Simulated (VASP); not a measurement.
Here is a VASP 6.6.1 calculation.

POSCAR

```
MnInCoS4
1.0
    3.7726692600      0.0000000000      0.0000000000
   -1.8863346300      3.2672287100      0.0000000000
    0.0000000000      0.0000000000     12.2623807600
S Co In Mn
4 1 1 1
Direct
    0.0000000000      0.0000000000      0.3420000000
    0.3333000000      0.6667000000      0.1020000000
    0.6667000000      0.3333000000      0.9230000000
    0.3333000000      0.6667000000      0.6110000000
    0.3333000000      0.6667000000      0.2860000000
    0.3333000000      0.6667000000      0.8040000000
    0.0000000000      0.0000000000      0.5370000000
```

File INCAR.step1:

```
SYSTEM = MnInCoS4
ALGO = Normal
EDIFF = 1E-4
ENCUT = 520
GGA = PE
ISMEAR = -5
LASPH = .True.
LCHARG = .False.
LMAXMIX = 4
LREAL = .False.
LWAVE = .True.
NELM = 100
PREC = Accurate
SIGMA = 0.0303
```

INCAR.step2

```
SYSTEM = MnInCoS4
ALGO = Normal
EDIFF = 1E-6
ENCUT = 520
ISIF = 2
ISMEAR = 1
ISTART = 1
LASPH = .True.
LCHARG = .False.
LMAXMIX = 4
LMIXTAU = .True.
LORBIT = 11
LREAL = .False.
LWAVE = .False.
METAGGA = R2SCAN
NELM = 100
PREC = Accurate
SIGMA = 0.0303
```

KPOINTS

```
k-points
0
Gamma
  8 8 2
  0 0 0
```

Potentials or basis: VASP PAW PBE potentials, release 64 (S, Co, In_d, Mn_pv).

Launch:

```console
$ cat potpaw_PBE.64/S/POTCAR potpaw_PBE.64/Co/POTCAR potpaw_PBE.64/In_d/POTCAR potpaw_PBE.64/Mn_pv/POTCAR > POTCAR
$ cp INCAR.step1 INCAR
$ mpirun -np 1 vasp_std > vasp.out
$ cp INCAR.step2 INCAR
$ mpirun -np 1 vasp_std > vasp.out
```

(1) Predict the band gap on the k mesh.

(2) Predict the pressure.

Results:

(1) zero (an odd number of electrons rules out a gap without spin polarisation).

(2) -10.1 GPa.

Caveat: the cell stands under tension; the PAW data sets were made with another functional, which shifts forces and pressure a little; spin-orbit coupling is left out, which moves the levels of the heavy elements; an odd number of electrons without spin polarisation forces a metal; a magnetic or distorted state may lie lower; the run has no spin polarisation; semilocal functionals often make such compounds metallic where correlation or magnetic order opens a gap, which also shifts bond lengths.

Run time: the r2SCAN single point behind this (7 atoms in its input) took 17 min on one MPI rank of Intel Xeon Platinum 8259CL (Skylake/Cascade Lake). The host was shared, so the time is rough.
